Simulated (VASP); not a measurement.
Here is a VASP 6.6.1 calculation.

INCAR

```
PREC = Accurate ; ENCUT = 600
EDIFF = 1E-6 ; ISMEAR = 0
SIGMA = 0.02 ; LREAL = F
LASPH = T ; NELM = 120
ALGO = Normal ; ISIF = 2
LWAVE = F ; LCHARG = F
GGA = PE ; NBANDS = 30
GGA_COMPAT = F
```

The input KPOINTS:

```
regular mesh
0
Gamma
  6 6 6
```

The input POSCAR:

```
CdAgF3
1.0
    4.4183495260      0.0001549048      0.0017774259
   -0.1349890467      4.4704444362     -0.0002152221
   -0.2343890689     -0.3384016842      4.4643073188
Cd Ag F
1 1 3
Direct
    0.9966456737      0.9946855277      0.9960614448
    0.6741212304      0.4511632541      0.4436628016
    0.4893011106      0.0729744047      0.0770048431
    0.9397407091      0.4932323811      0.9344842036
    0.9546184163      0.9335172921      0.4943595667
```

Potentials or basis: VASP PAW PBE potentials, release 64 (Cd, Ag, F).

The run is started by

```console
$ cat potpaw_PBE.64/Cd/POTCAR potpaw_PBE.64/Ag/POTCAR potpaw_PBE.64/F/POTCAR > POTCAR
$ mpirun -np 1 vasp_std > vasp.out
```

**Question.** Estimate the band gap on the k mesh.

**Answer.** 1.29 eV, indirect (least direct gap 1.38 eV).

**Question.** What does it give for the pressure?

**Answer.** 0.2 GPa.

**Question.** Predict the largest force.

**Answer.** 0.051 eV/Å.

Forces in eV/Å, atoms in the order of the input:
```
Cd  -0.014  0.009  0.009
Ag   0.005  0.002  0.003
F    0.038  0.022  0.025
F   -0.016 -0.014 -0.020
F   -0.015 -0.019 -0.017
```

A k mesh can miss the band edges. PBE gaps usually lie below the measured ones, often by a third to a half.

The PBE single point behind this (5 atoms in its input) took 7.5 min on one MPI rank of Intel Xeon 8259CL. The host was shared, so the time is rough.
